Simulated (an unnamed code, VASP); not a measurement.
## Two plane-wave programs on Sn2Bi2Te

```
Sn Bi Te
1.0
     4.61509    0.00000    0.00000
    -2.30755    3.99679    0.00000
     0.00000    0.00000    9.51358
Sn Bi Te
2 2 1
Cartesian
  0.0000 2.6645 0.7549
  2.3075 1.3323 0.7549
  0.0000 2.6645 4.5084
  2.3075 1.3323 4.5084
  0.0000 0.0000 2.8248
```

Alike in both runs: task relaxation of cell and atoms; functional PBE; k mesh 6 × 6 × 2; occupations gaussian, width 0.1 eV; no spin polarisation.

|  | VASP | unnamed code |
| --- | --- | --- |
| version | VASP 6.6.1 | unnamed code |
| potentials or method | VASP PAW PBE potentials, release 64 (Sn_d, Bi_d, Te), cutoff 600 eV | scalar-relativistic, plane waves, PAW |
| valence electrons in the cell | 64 | 74 |

The unnamed code gave:

- gap on the k mesh at the Fermi level, each at its own relaxed structure (eV): none
- relaxed volume (Å³/atom): 35.07
- relaxed length of the cell vector where the two differ most in proportion (Å): 6.627

Problem. What did VASP give for the same quantities?

Solution. gap on the k mesh at the Fermi level, each at its own relaxed structure (eV): none; relaxed volume (Å³/atom): 42.30; relaxed length of the cell vector where the two differ most in proportion (Å): 7.903.

A gap of «none» marks a metal or a gap that the smearing closes. One of these differences is far larger than is usual between the two programs; its cause wasn't traced. VASP's potentials hold 64 valence electrons a cell and the unnamed code's 74, so a difference there can come from the potentials and not from the codes.

Spin-orbit coupling is off throughout. Noted on VASP's run: the volume moved by over 15 %.

Run times:

|  | VASP | unnamed code |
| --- | --- | --- |
| wall time | not given | 67 s |
| run on | 1 core | 1 thread |
| processor | Intel Xeon 6975P-C (Granite Rapids) | AMD EPYC 9R45 (Zen 5) |
| launch command | `mpirun -np 1 vasp_std > vasp.out` | `dft run input.yaml --threads 1 --pin off --max-ram 2560MiB --backend cpu --events-out ev --progress --plain --runs-dir out` |

Each time is that of a single run on a shared host, so it is rough. The unnamed code's time covers its whole relaxation, of 23 steps. The unnamed code was a development build.
